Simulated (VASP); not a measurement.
# TmSb2Cl2 (P-3m1) in VASP: relaxation of cell and atoms with PBE

Aim: the relaxation of cell and atoms of TmSb2Cl2 with PBE.

Everything below comes from runs of VASP 6.6.1. Logs are shortened: lines on timing, memory, paths and dates and some standing lists are left out, and cuts for length are marked.

### 1 The cell of the first run

The structure is trigonal, space group P-3m1 (No. 164). Conventional cell: a = 3.910 Å, b = 3.910 Å, c = 12.894 Å, α = 90.00°, β = 90.00°, γ = 120.00°. Tm (site symmetry -3m) has 6 Cl at 2.72 Å within 3.6 Å. Within 3.7 Å of Sb (site symmetry 3m) lie 3 Sb at 2.83 Å. Within 3.6 Å of Cl (site symmetry 3m) lie 3 Tm at 2.72 Å.

The cell was built from a structure type or drawn by symmetry, and may not be a known phase.

### 2 Relaxation of cell and atoms, PBE

The input, INCAR:

```
SYSTEM = TmSb2Cl2
PREC = Accurate ; ENCUT = 500
EDIFF = 1E-7 ; ISMEAR = 0
SIGMA = 0.1 ; LREAL = .False.
LASPH = .True. ; NELM = 200
ALGO = Normal ; ISIF = 3
LWAVE = .False. ; LCHARG = .False.
GGA = PE ; IBRION = 2
NSW = 100 ; EDIFFG = -0.01
GGA_COMPAT = .False. ; NELMIN = 4
LMAXMIX = 6
```

The input, KPOINTS:

```
regular mesh
0
Gamma
  12 12 4
  0 0 0
```

The input, POSCAR:

```
TmSb2Cl2
1.0
    3.9101570392      0.0000000000      0.0000000000
   -1.9550785196      3.3862953287      0.0000000000
    0.0000000000      0.0000000000     12.8935096043
Tm Sb Cl
1 2 2
Direct
    0.0000000000      0.0000000000      0.0000000000
    0.3333333333      0.6666666667      0.5664948131
    0.6666666667      0.3333333333      0.4335051869
    0.3333333333      0.6666666667      0.1175546748
    0.6666666667      0.3333333333      0.8824453252
```

Potentials or basis: VASP PAW PBE potentials, release 64 (Tm_3, Sb, Cl), 4f in core.

Command:

```sh
cat potpaw_PBE.64/Tm_3/POTCAR potpaw_PBE.64/Sb/POTCAR potpaw_PBE.64/Cl/POTCAR > POTCAR
mpirun -np 1 vasp_std > vasp.out
```

OUTCAR:

```text
SYSTEM = TmSb2Cl2
   PREC = Accurate
   ENCUT = 500
   EDIFF = 1E-7
   ISMEAR = 0
   LREAL = .False.
   LASPH = .True.
   NELM = 200
   ISIF = 3
   GGA = PE
   IBRION = 2
   NSW = 100
   EDIFFG = -0.01
   NELMIN = 4

 ion  position               nearest neighbor table
   1  0.000  0.000  0.000-   4 2.72   5 2.72   4 2.72   5 2.72   5 2.72   4 2.72
   2  0.333  0.667  0.566-   3 2.83   3 2.83   3 2.83
   3  0.667  0.333  0.434-   2 2.83   2 2.83   2 2.83
   4  0.333  0.667  0.118-   1 2.72   1 2.72   1 2.72
   5  0.667  0.333  0.882-   1 2.72   1 2.72   1 2.72

  LATTYP: Found a hexagonal cell.
 ALAT       =     3.9101570392
 C/A-ratio  =     3.2974403521

  Lattice vectors:

 A1 = (   3.9101570392,   0.0000000000,   0.0000000000)
 A2 = (  -1.9550785196,   3.3862953287,   0.0000000000)
 A3 = (   0.0000000000,   0.0000000000,  12.8935096043)

Analysis of symmetry for initial positions (statically):
=====================================================================
 Subroutine PRICEL returns:
 Original cell was already a primitive cell.

 Routine SETGRP: Setting up the symmetry group for a
 hexagonal supercell.

 Subroutine GETGRP returns: Found 12 space group operations
 (whereof 12 operations were pure point group operations)
 out of a pool of 24 trial point group operations.

The static configuration has the point symmetry D_3d.

Analysis of symmetry for dynamics (positions and initial velocities):
=====================================================================
 Subroutine PRICEL returns:
 Original cell was already a primitive cell.

 Routine SETGRP: Setting up the symmetry group for a
 hexagonal supercell.

 Subroutine GETGRP returns: Found 12 space group operations
 (whereof 12 operations were pure point group operations)
 out of a pool of 24 trial point group operations.

The dynamic configuration has the point symmetry D_3d.

 Subroutine INISYM returns: Found 12 space group operations
 (whereof 12 operations are pure point group operations),
 and found     1 'primitive' translations

----------------------------------------------------------------------------------------

                                     Primitive cell

  volume of cell :     170.7223

  direct lattice vectors                    reciprocal lattice vectors
     3.910157039  0.000000000  0.000000000     0.255744204  0.147653985  0.000000000
    -1.955078520  3.386295329  0.000000000     0.000000000  0.295307970  0.000000000
     0.000000000  0.000000000 12.893509604     0.000000000  0.000000000  0.077558402

  length of vectors
     3.910157039  3.910157039 12.893509604     0.295307970  0.295307970  0.077558402

  position of ions in fractional coordinates (direct lattice)
     0.000000000  0.000000000  0.000000000
     0.333333333  0.666666667  0.566494813
     0.666666667  0.333333333  0.433505187
     0.333333333  0.666666667  0.117554675
     0.666666667  0.333333333  0.882445325

  ion indices of the primitive-cell ions
   primitive index   ion index
                 1           1
                 2           2
                 3           3
                 4           4
                 5           5

----------------------------------------------------------------------------------------

 KPOINTS: regular mesh

Automatic generation of k-mesh.
 Grid dimensions read from file:
 generate k-points for:   12   12    4

 Generating k-lattice:

  Cartesian coordinates                     Fractional coordinates (reciprocal lattice)
     0.021312017  0.012304499  0.000000000     0.083333333  0.000000000  0.000000000
     0.000000000  0.024608998  0.000000000     0.000000000  0.083333333  0.000000000
     0.000000000  0.000000000  0.019389600     0.000000000  0.000000000  0.250000000

  Length of vectors
     0.024608998  0.024608998  0.019389600

  Shift w.r.t. Gamma in fractional coordinates (k-lattice)
     0.000000000  0.000000000  0.000000000

 Subroutine IBZKPT returns following result:
 ===========================================

 Found     69 irreducible k-points:

 Following reciprocal coordinates:
            Coordinates               Weight
  0.000000  0.000000  0.000000      1.000000
  0.083333  0.000000  0.000000      6.000000
  0.166667  0.000000  0.000000      6.000000
  0.250000  0.000000  0.000000      6.000000
  0.333333  0.000000  0.000000      6.000000
  0.416667  0.000000  0.000000      6.000000
[... 16 lines left out ...]
  0.166667  0.000000  0.250000      6.000000
  0.000000  0.166667  0.250000      6.000000
 [... further k-points ...]
   k-points           NKPTS =     69   k-points in BZ     NKDIM =     69   number of bands    NBANDS=     20
   number of dos      NEDOS =    301   number of ions     NIONS =      5
   total plane-waves  NPLWV =  86400
   dimension x,y,z NGX =    30 NGY =   30 NGZ =   96
   dimension x,y,z NGXF=    60 NGYF=   60 NGZF=  192
   ions per type =               1   2   2
   NGX,Y,Z   is equivalent  to a cutoff of  12.75, 12.75, 12.38 a.u.
   NGXF,Y,Z  is equivalent  to a cutoff of  25.51, 25.51, 24.76 a.u.
 SYSTEM =  TmSb2Cl2
   PREC   = accura    normal or accurate (medium, high low for compatibility)
   ISTART =      0    job   : 0-new  1-cont  2-samecut
   ICHARG =      2    charge: 1-file 2-atom 10-const
   ISPIN  =      1    spin polarized calculation?
   LNONCOLLINEAR =      F non collinear calculations
   LSORBIT =      F    spin-orbit coupling
   LASPH  =      T    aspherical Exc in radial PAW
   ENCUT  =  500.0 eV  36.75 Ry    6.06 a.u.   7.13  7.13 23.51*2*pi/ulx,y,z
   NELM   =    200;   NELMIN=  4; NELMDL= -5     # of ELM steps
   EDIFF  = 0.1E-06   stopping-criterion for ELM
   LREAL  =      F    real-space projection
   EDIFFG = -.1E-01   stopping-criterion for IOM
   NSW    =    100    number of steps for IOM
   IBRION =      2    ionic relax: 0-MD 1-quasi-New 2-CG
   NFREE  =      1    steps in history (QN), initial steepest desc. (CG)
   ISIF   =      3    stress and relaxation
   ISYM   =      2    0-nonsym 1-usesym 2-fastsym
   POTIM  = 0.5000    time-step for ionic-motion
   TEBEG  =    0.0;   TEEND  =   0.0 temperature during run
   PSTRESS=    0.0 pullay stress
   NELECT =      33.0000    total number of electrons
   NUPDOWN=      -1.0000    fix difference up-down
   EMIN   =  10.00;   EMAX   =-10.00  energy-range for DOS
   EFERMI =   0.00;   METHOD = LEGACY
   ISMEAR =     0;   SIGMA  =   0.10  broadening in eV -4-tet -1-fermi 0-gaus
   EFERMI_NEDOS =   21; number of points for ismear=-14 and -15
   IALGO  =     38    algorithm
   IMIX   =      4    mixing-type and parameters
     AMIX     =   0.40;   BMIX     =  1.00
     AMIX_MAG =   1.60;   BMIX_MAG =  1.00
  volume/ion in A,a.u.               =      34.14       230.42
  Fermi-wavevector in a.u.,A,eV,Ry     =   0.946563  1.788744 12.190563  0.895981
  Thomas-Fermi vector in A             =   2.074572
   LORBIT       =      0    0 simple, 1 ext, 2 COOP (PROOUT), +10 PAW based schemes
   GGA     = PE    functional components
   LHFCALC =     F    Hartree Fock is set to
   AEXX    =    0.0000 exact exchange contribution
   IVDW    =     0    specifies the selected vdW correction
   LEPSILON=     F    determine dielectric tensor
   LRPA    =     F    only Hartree local field effects (RPA)
 conjugate gradient relaxation of ions
 non-spin polarized calculation
 Gauss-broadening in eV      SIGMA  =   0.10
  energy-cutoff  :      500.00
  volume of cell :      170.72
 maximum number of plane-waves:      4395
 NGX is ok and might be reduce to    30
   NGX = 15   NGY = 15   NGZ = 47

--------------------------------------- Ionic step        1  -------------------------------------------

 number of electron      33.0000005 magnetization

 Free energy of the ion-electron system (eV)
  ---------------------------------------------------
  ext. energy  EPLUGINS =         0.00000000
  ---------------------------------------------------
  free energy    TOTEN  =       -21.63929584 eV

  energy without entropy =      -21.62765257  energy(sigma->0) =      -21.63347421

------------------------ aborting loop because EDIFF is reached ----------------------------------------

  FORCE on cell =-STRESS in cart. coord.  units (eV):
  Direction    XX          YY          ZZ          XY          YZ          ZX
  --------------------------------------------------------------------------------------
  -------------------------------------------------------------------------------------
  Total        0.0972833      0.0972833      0.2227853     -0.0000000     -0.0000000     -0.0000000
  in kB        0.9129750      0.9129750      2.0907736     -0.0000000     -0.0000000     -0.0000000
  external PRESSURE =       1.3055745 kB  Pullay stress =       0.0000000 kB

 VOLUME and BASIS-vectors are now :
 -----------------------------------------------------------------------------
  energy-cutoff  :      500.00
  volume of cell :      170.72
      direct lattice vectors                 reciprocal lattice vectors
     3.910157039  0.000000000  0.000000000     0.255744204  0.147653985  0.000000000
    -1.955078520  3.386295329  0.000000000     0.000000000  0.295307970  0.000000000
     0.000000000  0.000000000 12.893509604     0.000000000  0.000000000  0.077558402
[... 40 lines left out ...]
 POSITION                                       TOTAL-FORCE (eV/Angst)
 -----------------------------------------------------------------------------------
      0.00000     -0.00000      0.00000         0.000000     -0.000000      0.000000
     -0.00000      2.25965      7.32414        -0.000000      0.000000     -0.049788
      1.95691      1.12982      5.59709         0.000000     -0.000000      0.049788
     -0.00000      2.25965      1.52021        -0.000000      0.000000     -0.011214
      1.95691      1.12982     11.40102         0.000000     -0.000000      0.011214
 -----------------------------------------------------------------------------------
    total drift:                               -0.000000     -0.000000      0.000000

  FREE ENERGIE OF THE ION-ELECTRON SYSTEM (eV)
  ---------------------------------------------------
  free  energy   TOTEN  =       -21.6395049780 eV

  energy  without entropy=      -21.6278793947  energy(sigma->0) =      -21.63369219

--------------------------------------- Ionic step        3  -------------------------------------------

 number of electron      33.0000005 magnetization

 Free energy of the ion-electron system (eV)
  ---------------------------------------------------
  ext. energy  EPLUGINS =         0.00000000
  ---------------------------------------------------
  free energy    TOTEN  =       -21.63972567 eV

  energy without entropy =      -21.62809372  energy(sigma->0) =      -21.63390970

 E-fermi :   4.2427     XC(G=0):  -8.0019

 val. band max:        4.2274318626   @ k =   0.3333   0.1667   0.0000
 cond. band min:       4.2827937100   @ k =   0.0000   0.3333   0.2500
 fundamental gap:      0.0553618475
 Fermi energy:         4.2427378088

 k-point     1 :       0.0000    0.0000    0.0000
  band No.  band energies     occupation
      1     -23.0701      2.00000
      2     -22.9645      2.00000
      3     -22.9645      2.00000
      4     -14.1219      2.00000
      5     -13.6031      2.00000
      6      -8.6008      2.00000
[... 12 lines left out ...]
     19       4.8832      0.00000
     20       5.3518      0.00000
[... 507 lines left out ...]
 k-point    24 :       0.0000    0.1667    0.2500
  band No.  band energies     occupation
      1     -23.0561      2.00000
      2     -23.0169      2.00000
      3     -22.9747      2.00000
      4     -13.9966      2.00000
      5     -13.6316      2.00000
      6      -8.2627      2.00000
[... 12 lines left out ...]
     19       5.2990      0.00000
     20       5.3449      0.00000

 [... further k-points ...]

------------------------ aborting loop because EDIFF is reached ----------------------------------------

  FORCE on cell =-STRESS in cart. coord.  units (eV):
  Direction    XX          YY          ZZ          XY          YZ          ZX
  --------------------------------------------------------------------------------------
  -------------------------------------------------------------------------------------
  Total       -0.0470118     -0.0470118      0.0183787     -0.0000000     -0.0000000      0.0000000
  in kB       -0.4401663     -0.4401663      0.1720778     -0.0000000     -0.0000000      0.0000000
  external PRESSURE =      -0.2360849 kB  Pullay stress =       0.0000000 kB

 VOLUME and BASIS-vectors are now :
 -----------------------------------------------------------------------------
  energy-cutoff  :      500.00
  volume of cell :      171.12
      direct lattice vectors                 reciprocal lattice vectors
     3.912279503  0.000000000 -0.000000000     0.255605459  0.147573881 -0.000000000
    -1.956139752  3.388133437  0.000000000     0.000000000  0.295147762  0.000000000
     0.000000000 -0.000000000 12.909537091     0.000000000  0.000000000  0.077462111

 POSITION                                       TOTAL-FORCE (eV/Angst)
 -----------------------------------------------------------------------------------
     -1.95614      3.38813      0.00000         0.000000      0.000000      0.000000
     -0.00000      2.25876      7.31569         0.000000     -0.000000      0.008544
      1.95614      1.12938      5.59385        -0.000000      0.000000     -0.008544
     -0.00000      2.25876      1.51831         0.000000     -0.000000      0.004626
      1.95614      1.12938     11.39123        -0.000000      0.000000     -0.004626
 -----------------------------------------------------------------------------------
    total drift:                               -0.000000      0.000000      0.000000

  FREE ENERGIE OF THE ION-ELECTRON SYSTEM (eV)
  ---------------------------------------------------
  free  energy   TOTEN  =       -21.6397256746 eV

  energy  without entropy=      -21.6280937184  energy(sigma->0) =      -21.63390970

 reached required accuracy - stopping structural energy minimisation
```

Run time: 3.7 min. Hardware: 1 thread of Intel Xeon 6975P-C (Granite Rapids), shared host; peak memory 0.46 GiB.

What came out:

```
Free energy                           : -21.6397 eV
Relaxed volume                        : 34.22 Å³/atom
Relaxed cell                          : a = 3.912 Å, b = 3.912 Å, c = 12.910 Å, α = 90.00°, β = 90.00°, γ = 120.00°
Space group after relaxing (to 0.1 Å) : P-3m1 (No. 164)
Energy gained by relaxing             : 0.1 meV/atom
Ionic steps                           : 3
Pressure after relaxing               : 0.0 GPa
Largest force after relaxing          : 0.009 eV/Å
Band gap on the k mesh                : zero (an odd number of electrons rules out a gap without spin polarisation)
```

Forces on the atoms (eV/Å):
```
Tm   0.000  0.000  0.000
Sb   0.000  0.000  0.009
Sb   0.000  0.000 -0.009
Cl   0.000  0.000  0.005
Cl   0.000  0.000 -0.005
```

The path:
| step | energy change (eV) | largest force (eV/Å) | pressure (GPa) | volume (Å³) |
| --- | --- | --- | --- | --- |
| 1 | 0.0000 | 0.0896 | 0.13 | 170.72 |
| 2 | -0.0002 | 0.0498 | -0.14 | 171.41 |
| 3 | -0.0004 | 0.0085 | -0.02 | 171.12 |

Final structure:
```
Tm Sb Cl
1.0
     3.91228    0.00000    0.00000
    -1.95614    3.38813    0.00000
     0.00000    0.00000   12.90954
Tm Sb Cl
1 2 2
Direct
  0.00000 0.00000 0.00000
  0.33333 0.66667 0.56669
  0.66667 0.33333 0.43331
  0.33333 0.66667 0.11761
  0.66667 0.33333 0.88239
```

Caveat: spin-orbit coupling is left out, which moves the levels of the heavy elements; this functional lacks dispersion, which binds the layers, so the pressure and a relaxed spacing across them are unreliable; the 4f electrons are frozen in the core, so they carry no moment and show no levels; an odd number of electrons without spin polarisation forces a metal; a magnetic or distorted state may lie lower; the run has no spin polarisation. With open d or f shells a metallic result of PBE can be an artefact of self-interaction; +U or a hybrid may open a gap.
